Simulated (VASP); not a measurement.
Here is a VASP 6.6.1 calculation.

The input POSCAR:

```
PdSeO
1.0
    3.3791011829      0.0000000000      0.0000000000
   -1.6895505914      2.9263874663      0.0000000000
    0.0000000000      0.0000000000     29.3526821848
Pd O Se
1 1 1
Direct
    0.0000000000      0.0000000000      0.3116441162
    0.3333333333      0.6666666667      0.3434221421
    0.6666666667      0.3333333333      0.2647815372
```

The input INCAR.step1:

```
PREC     = Accurate       # precision mode
ENCUT    = 520            # plane-wave cutoff, eV
ISMEAR   = 0              # smearing method
SIGMA    = 0.01           # smearing width, eV
LREAL    = F              # projectors in reciprocal space
LASPH    = T              # aspherical terms in the spheres
NELM     = 80             # most SCF steps
LDIPOL   = T            
IDIPOL   = 3            
DIPOL    = 0.5 0.5 0.307
NBANDS   = 18             # bands
GGA      = PE             # functional
ALGO     = Normal         # electronic algorithm
EDIFF    = 1E-4           # SCF threshold, eV
LWAVE    = T              # write WAVECAR
LCHARG   = F              # write CHGCAR
```

INCAR.step2

```
PREC     = Accurate       # precision mode
ENCUT    = 520            # plane-wave cutoff, eV
EDIFF    = 1E-6           # SCF threshold, eV
ISMEAR   = 0              # smearing method
SIGMA    = 0.01           # smearing width, eV
LREAL    = F              # projectors in reciprocal space
LASPH    = T              # aspherical terms in the spheres
NELM     = 80             # most SCF steps
ALGO     = Normal         # electronic algorithm
ISIF     = 2              # what is computed and relaxed
LWAVE    = F              # write WAVECAR
LCHARG   = F              # write CHGCAR
LDIPOL   = T            
IDIPOL   = 3            
DIPOL    = 0.5 0.5 0.307
METAGGA  = R2SCAN         # meta-GGA
LMIXTAU  = T            
NBANDS   = 18             # bands
ISTART   = 1
```

File KPOINTS:

```
regular mesh
0
Gamma
  12 12 1
```

Potentials or basis: VASP PAW PBE potentials, release 64 (Pd, O, Se).

The run is started by

```bash
$ cat potpaw_PBE.64/Pd/POTCAR potpaw_PBE.64/O/POTCAR potpaw_PBE.64/Se/POTCAR > POTCAR
$ cp INCAR.step1 INCAR
$ mpirun -np 1 vasp_std > vasp.out
$ cp INCAR.step2 INCAR
$ mpirun -np 1 vasp_std > vasp.out
```

Task: Predict the largest force.

Result: 0.033 eV/Å.

Task: What does it give for the band gap on the k mesh?

Result: 0.52 eV (least direct gap 1.19 eV).

Forces in eV/Å, atoms in the order of the input:
```
Pd   0.000  0.000  0.014
O    0.000  0.000  0.019
Se   0.000  0.000 -0.033
```

Caveat: the PAW data sets were made with another functional, which shifts forces and pressure a little.

Run time: the r2SCAN single point behind this (3 atoms in its input) took 6.1 min (wall time) on one MPI rank of AMD EPYC 9R45 (Zen 5). The host was shared, so the time is rough.
